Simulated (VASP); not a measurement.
# Al16O in VASP: a series of runs

Al16O is run at these levels: PBE; tasks: single point.

All numbers are computed with VASP 6.6.1; they aren't measurements. Logs are shortened: lines on timing, memory, paths and dates and some standing lists are left out, and cuts for length are marked.

## Step 1: The cell of the first run

The cell holds a slab with vacuum, 17 atoms: a = 5.714 Å, b = 8.080 Å, c = 19.743 Å, α = 90.00°, β = 90.00°, γ = 90.00°.

## Step 2: Single point, PBE

Contents of INCAR:

```
SYSTEM = Al16O
PREC = Accurate ; ENCUT = 520
EDIFF = 1E-6 ; ISMEAR = 0
SIGMA = 0.1 ; LREAL = Auto
LASPH = .True. ; NELM = 60
ALGO = Fast ; ISIF = 2
LWAVE = .False. ; LCHARG = .False.
LDIPOL = .True. ; IDIPOL = 3
DIPOL = 0.5 0.5 0.320 ; GGA = PE
NBANDS = 41
```

Contents of KPOINTS:

```
regular mesh
0
Gamma
  5 4 1
  0 0 0
```

Contents of POSCAR:

```
Al16O
1.0
    5.7135165838      0.0000000000      0.0000000000
    0.0000000000      8.0801326417      0.0000000000
    0.0000000000      0.0000000000     19.7432787023
Al O
16 1
Direct
    0.2500000000      0.2500000000      0.2026005944
    0.2500000000      0.7500000000      0.2026005944
    0.7500000000      0.2500000000      0.2026005944
    0.7500000000      0.7500000000      0.2026005944
    0.0000000000      0.0000000000      0.2749482104
    0.0000000000      0.5000000000      0.2749482104
    0.5000000000      0.0000000000      0.2749482104
    0.5000000000      0.5000000000      0.2749482104
    0.2500000000      0.2500000000      0.3495466405
    0.2500000000      0.7500000000      0.3495466405
    0.7500000000      0.2500000000      0.3495466405
    0.7500000000      0.7500000000      0.3495466405
    0.0000000000      0.0000000000      0.4175232912
    0.0000000000      0.5000000000      0.4175232912
    0.5000000000      0.0000000000      0.4175232912
    0.5000000000      0.5000000000      0.4175232912
    0.2500000000      0.0000000000      0.4689447792
```

Potentials or basis: VASP PAW PBE potentials, release 64 (Al, O).

Started as:

```
> cat potpaw_PBE.64/Al/POTCAR potpaw_PBE.64/O/POTCAR > POTCAR
> mpirun -np 1 vasp_std > vasp.out
```

OUTCAR:

```text
SYSTEM = Al16O
   PREC = Accurate
   ENCUT = 520
   EDIFF = 1E-6
   ISMEAR = 0
   LREAL = Auto
   LASPH = .True.
   NELM = 60
   ISIF = 2
   GGA = PE

 ion  position               nearest neighbor table
   1  0.250  0.250  0.203-   3 2.86   3 2.86   6 2.86   7 2.86   8 2.86   5 2.86   9 2.90
   2  0.250  0.750  0.203-   4 2.86   4 2.86   6 2.86   7 2.86   8 2.86   5 2.86  10 2.90
   3  0.750  0.250  0.203-   1 2.86   1 2.86   6 2.86   7 2.86   8 2.86   5 2.86  11 2.90
   4  0.750  0.750  0.203-   2 2.86   2 2.86   6 2.86   7 2.86   8 2.86   5 2.86  12 2.90
   5  0.000  0.000  0.275-  13 2.81   7 2.86   7 2.86   4 2.86   1 2.86   2 2.86   3 2.86  11 2.88
                            12 2.88   9 2.88  10 2.88
   6  0.000  0.500  0.275-  14 2.81   8 2.86   8 2.86   4 2.86   1 2.86   2 2.86   3 2.86  11 2.88
                            12 2.88   9 2.88  10 2.88
   7  0.500  0.000  0.275-  15 2.81   5 2.86   5 2.86   4 2.86   1 2.86   2 2.86   3 2.86  11 2.88
                            12 2.88   9 2.88  10 2.88
   8  0.500  0.500  0.275-  16 2.81   6 2.86   6 2.86   4 2.86   1 2.86   2 2.86   3 2.86  11 2.88
                            12 2.88   9 2.88  10 2.88
   9  0.250  0.250  0.350-  13 2.81  14 2.81  15 2.81  16 2.81  11 2.86  11 2.86   7 2.88   8 2.88
                             5 2.88   6 2.88   1 2.90
  10  0.250  0.750  0.350-  13 2.81  14 2.81  15 2.81  16 2.81  12 2.86  12 2.86   7 2.88   8 2.88
                             5 2.88   6 2.88   2 2.90
  11  0.750  0.250  0.350-  13 2.81  14 2.81  15 2.81  16 2.81   9 2.86   9 2.86   7 2.88   8 2.88
[... 5 lines left out ...]
  14  0.000  0.500  0.418-   9 2.81  10 2.81  11 2.81  12 2.81   6 2.81  16 2.86  16 2.86
  15  0.500  0.000  0.418-  17 1.75  10 2.81  11 2.81  12 2.81   9 2.81   7 2.81  13 2.86  13 2.86

  16  0.500  0.500  0.418-   9 2.81  10 2.81  11 2.81  12 2.81   8 2.81  14 2.86  14 2.86
  17  0.250  0.000  0.469-  13 1.75  15 1.75

  LATTYP: Found a simple orthorhombic cell.
 ALAT       =     5.7135165838
 B/A-ratio  =     1.4142135624
 C/A-ratio  =     3.4555388810

  Lattice vectors:

 A1 = (   5.7135165838,   0.0000000000,   0.0000000000)
 A2 = (   0.0000000000,   8.0801326417,   0.0000000000)
 A3 = (   0.0000000000,   0.0000000000,  19.7432787023)

Analysis of symmetry for initial positions (statically):
=====================================================================
 Subroutine PRICEL returns:
 Original cell was already a primitive cell.

 Routine SETGRP: Setting up the symmetry group for a
 simple orthorhombic supercell.

 Subroutine GETGRP returns: Found  4 space group operations
 (whereof  2 operations were pure point group operations)
 out of a pool of  8 trial point group operations.

The static configuration has the point symmetry C_1h.
 The point group associated with its full space group is C_2v.

Analysis of symmetry for dynamics (positions and initial velocities):
[... 147 lines left out ...]
  volume/ion in A,a.u.               =      53.62       361.82
  Fermi-wavevector in a.u.,A,eV,Ry     =   0.638203  1.206029  5.541699  0.407303
  Thomas-Fermi vector in A             =   1.703466
   LORBIT       =      0    0 simple, 1 ext, 2 COOP (PROOUT), +10 PAW based schemes
   GGA     = PE    functional components
   LHFCALC =     F    Hartree Fock is set to
   AEXX    =    0.0000 exact exchange contribution
   IVDW    =     0    specifies the selected vdW correction
   LEPSILON=     F    determine dielectric tensor
   LRPA    =     F    only Hartree local field effects (RPA)
 non-spin polarized calculation
 RMM-DIIS sequential band-by-band and
 Gauss-broadening in eV      SIGMA  =   0.10
  energy-cutoff  :      520.00
  volume of cell :      911.47
 maximum number of plane-waves:     24626
   NGX = 21   NGY = 31   NGZ = 73

 dipolmoment           0.000000      0.000000     -0.022196 electrons x Angstroem

 number of electron      53.9999993 magnetization

 dipolmoment           0.000000      0.000000      0.110679 electrons x Angstroem

 Free energy of the ion-electron system (eV)
  ---------------------------------------------------
  ext. energy  EPLUGINS =         0.00000000
  ---------------------------------------------------
  free energy    TOTEN  =       -63.36094619 eV

  energy without entropy =      -63.32536145  energy(sigma->0) =      -63.34315382

 E-fermi :  -0.5813     XC(G=0):  -4.0392

 val. band max:       -0.6269291085   @ k =   0.2000   0.2500   0.0000
 cond. band min:      -0.5642259301   @ k =   0.4000   0.0000   0.0000
 fundamental gap:      0.0627031784
 Fermi energy:        -0.5813047179

 k-point     1 :       0.0000    0.0000    0.0000
  band No.  band energies     occupation
      1     -19.4605      2.00000
      2     -10.8037      2.00000
      3      -8.6254      2.00000
      4      -8.6042      2.00000
      5      -8.2893      2.00000
      6      -6.8463      2.00000
[... 367 lines left out ...]
     38       2.2606      0.00000
     39       2.3739      0.00000
 [bands above 39 left out]

------------------------ aborting loop because EDIFF is reached ----------------------------------------

 vacuum level on the upper side and lower side of the slab       (xc-potential included)         0.181        -0.249

  FORCE on cell =-STRESS in cart. coord.  units (eV):
  Direction    XX          YY          ZZ          XY          YZ          ZX
  --------------------------------------------------------------------------------------
  -------------------------------------------------------------------------------------
  Total      -12.6668480     -1.9233229     -0.9654038      0.0000000      0.0000000      0.0000000
  in kB      -22.2657785     -3.3808160     -1.6969862      0.0000000      0.0000000      0.0000000
  external PRESSURE =      -9.1145269 kB  Pullay stress =       0.0000000 kB

 VOLUME and BASIS-vectors are now :
 -----------------------------------------------------------------------------
  energy-cutoff  :      520.00
  volume of cell :      911.47
      direct lattice vectors                 reciprocal lattice vectors
     5.713516584  0.000000000  0.000000000     0.175023558  0.000000000  0.000000000
     0.000000000  8.080132642  0.000000000     0.000000000  0.123760345  0.000000000
     0.000000000  0.000000000 19.743278702     0.000000000  0.000000000  0.050650149

 POSITION                                       TOTAL-FORCE (eV/Angst)
 -----------------------------------------------------------------------------------
      1.42838      2.02003      4.00000         0.000000      0.042552      0.178968
      1.42838      6.06010      4.00000         0.000000     -0.042552      0.178968
      4.28514      2.02003      4.00000        -0.000000     -0.009689      0.282598
      4.28514      6.06010      4.00000        -0.000000      0.009689      0.282598
      0.00000      0.00000      5.42838        -0.075785      0.000000     -0.128587
      0.00000      4.04007      5.42838         0.030702      0.000000     -0.254897
[... 9 lines left out ...]
      2.85676      4.04007      8.24328        -0.033528      0.000000      0.016624
      1.42838      0.00000      9.25851         0.000000      0.000000      0.027988
 -----------------------------------------------------------------------------------
    total drift:                                0.000000      0.000000     -0.004066

  FREE ENERGIE OF THE ION-ELECTRON SYSTEM (eV)
  ---------------------------------------------------
  free  energy   TOTEN  =       -63.3609461890 eV

  energy  without entropy=      -63.3253614492  energy(sigma->0) =      -63.34315382

 vacuum level on the upper side and lower side of the slab         3.895         3.442
```

stdout:

```text
POSCAR found type information on POSCAR AlO
 POSCAR found :  2 types and      17 ions
 scaLAPACK will be used
 LDA part: xc-table for (Slater+PW92), standard interpolation
 POSCAR, INCAR and KPOINTS ok, starting setup
 FFT: planning ... GRIDC
 FFT: planning ... GRID_SOFT
 FFT: planning ... GRID
 WAVECAR not read
 entering main loop
```

It took 6.5 min on 1 thread of Oxide Virtual Turin-like, shared host; peak memory 0.77 GiB.

Results:

| Item | Value |
| --- | --- |
| Free energy | -63.3609 eV |
| Largest force | 0.747 eV/Å |
| Band gap on the k mesh | zero (bands 27 and 28 overlap by 0.65 eV) |

Forces on the atoms (eV/Å):
```
Al   0.000  0.043  0.179
Al   0.000 -0.043  0.179
Al   0.000 -0.010  0.283
Al   0.000  0.010  0.283
Al  -0.076  0.000 -0.129
Al   0.031  0.000 -0.255
Al   0.076  0.000 -0.129
Al  -0.031  0.000 -0.255
Al   0.000  0.328 -0.394
Al   0.000 -0.328 -0.394
Al   0.000 -0.112  0.115
Al   0.000  0.112  0.115
Al  -0.727  0.000  0.170
Al   0.034  0.000  0.017
Al   0.727  0.000  0.170
Al  -0.034  0.000  0.017
O    0.000  0.000  0.028
```

## Step 3: Single point, PBE

Contents of INCAR:

```
  ALGO = Fast
  DIPOL = 0.5 0.5 0.317
  EDIFF = 1E-7
  ENCUT = 520
  GGA = PE
  IDIPOL = 3
  ISIF = 2
  ISMEAR = 0
  LASPH = T
  LCHARG = F
  LDIPOL = T
  LREAL = Auto
  LWAVE = F
  NBANDS = 41
  NELM = 80
  PREC = Accurate
  SIGMA = 0.1
```

Contents of KPOINTS:

```
k-points
0
Gamma
  5 4 1
```

POSCAR, as its differences from that of step 2:

```diff
@@ -24,2 +24,2 @@
     0.5000000000      0.5000000000      0.4175232912
-    0.2500000000      0.0000000000      0.4689447792
+    0.0000000000      0.2500000000      0.4148287991
```

Potentials or basis: VASP PAW PBE potentials, release 64 (Al, O).

Started as:

```
> cat potpaw_PBE.64/Al/POTCAR potpaw_PBE.64/O/POTCAR > POTCAR
> mpirun -np 1 vasp_std > vasp.out
```

It took 6.4 min on 1 thread of Oxide Virtual Turin-like, shared host; peak memory 0.77 GiB.

Results (log left out):

| Quantity | Value |
| --- | --- |
| Free energy | -62.9739 eV |
| Largest force | 0.623 eV/Å |
| Band gap on the k mesh | zero (bands 27 and 28 overlap by 0.59 eV) |

Forces on the atoms (eV/Å):
```
Al   0.052  0.000  0.269
Al   0.023  0.000  0.294
Al  -0.052  0.000  0.269
Al  -0.023  0.000  0.294
Al   0.000 -0.033 -0.247
Al   0.000  0.033 -0.247
Al   0.000 -0.022 -0.149
Al   0.000  0.022 -0.149
Al   0.552  0.000 -0.289
Al   0.033  0.000  0.044
Al  -0.552  0.000 -0.289
Al  -0.033  0.000  0.044
Al   0.000 -0.014  0.147
Al   0.000  0.014  0.147
Al   0.000 -0.318 -0.065
Al   0.000  0.318 -0.065
O    0.000  0.000 -0.010
```

Levels at points of the mesh, in eV from the Fermi level:
```
           k point  band 24  band 25  band 26  band 27  band 28  band 29  band 30  band 31
(0.00, 0.00, 0.00)    -1.29    -0.79    -0.45    -0.23    -0.09     0.35     0.40     0.82
(0.00, 0.50, 0.00)    -0.99    -0.84    -0.46    -0.39     0.26     0.29     0.30     0.57
```

The gap in the log of VASP goes by the Fermi energy; the results here count the filled bands.